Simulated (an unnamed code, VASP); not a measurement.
## Two plane-wave programs on Be3Te2O

```
Be Te O
1.0
     3.07841   -5.39439    0.00153
     3.07841    5.39439    0.00153
    -2.21595    0.00000    3.35868
Be Te O
3 2 1
Cartesian
  3.2210 -1.3611 2.5447
  3.2210 1.3611 2.5447
  -0.6675 0.0000 3.0318
  3.1245 -1.7895 0.0304
  3.1245 1.7895 0.0304
  3.9788 0.0000 2.8498
```

Change from the starting cell: the structure that the rattled cell fell into.

Alike in both runs: functional PBE; k mesh 6 × 6 × 8; occupations gaussian, width 0.02 eV; no spin polarisation.

The unnamed code relaxed the structure, and its values are those at the end. VASP's run is a single point on that final structure, the one shown.

|  | VASP | unnamed code |
| --- | --- | --- |
| version | VASP 6.6.1 | unnamed code |
| potentials or method | VASP PAW PBE potentials, release 64 (Be, Te, O) | scalar-relativistic, plane waves, PAW |
| plane-wave cutoff (eV) | 520 | 420 |
| valence electrons in the cell | 24 | 44 |

|  | VASP | unnamed code | unnamed code less VASP |
| --- | --- | --- | --- |
| gap on the k mesh at the Fermi level (eV) | 1.95 | 1.96 | +0.010 |
| least direct gap on the mesh (eV) | 1.95 | 1.96 | +0.010 |
| pressure (GPa) | 0.1 | 0.0 | -0.12 |
| rms of the force components (eV/Å) | 0.008 | 0.002 | -0.0063 |

With one functional, cell and mesh, what is left measures potentials, basis and numerics. VASP's potentials hold 24 valence electrons a cell and the unnamed code's 44, so a difference there can come from the potentials and not from the codes.

Neither program's run includes spin-orbit coupling.

Time and hardware:

- unnamed code: 224 s of wall time on 1 thread of an Intel Xeon at 2.5 GHz (Skylake/Cascade Lake), started by `dft run input.yaml --threads 1 --pin off --max-ram 2560MiB --backend cpu --events-out ev --progress --plain --runs-dir out`.

Each run was timed once on a shared host, so it is rough. The unnamed code's time covers its whole relaxation, of 4 steps. The unnamed code was a development build.
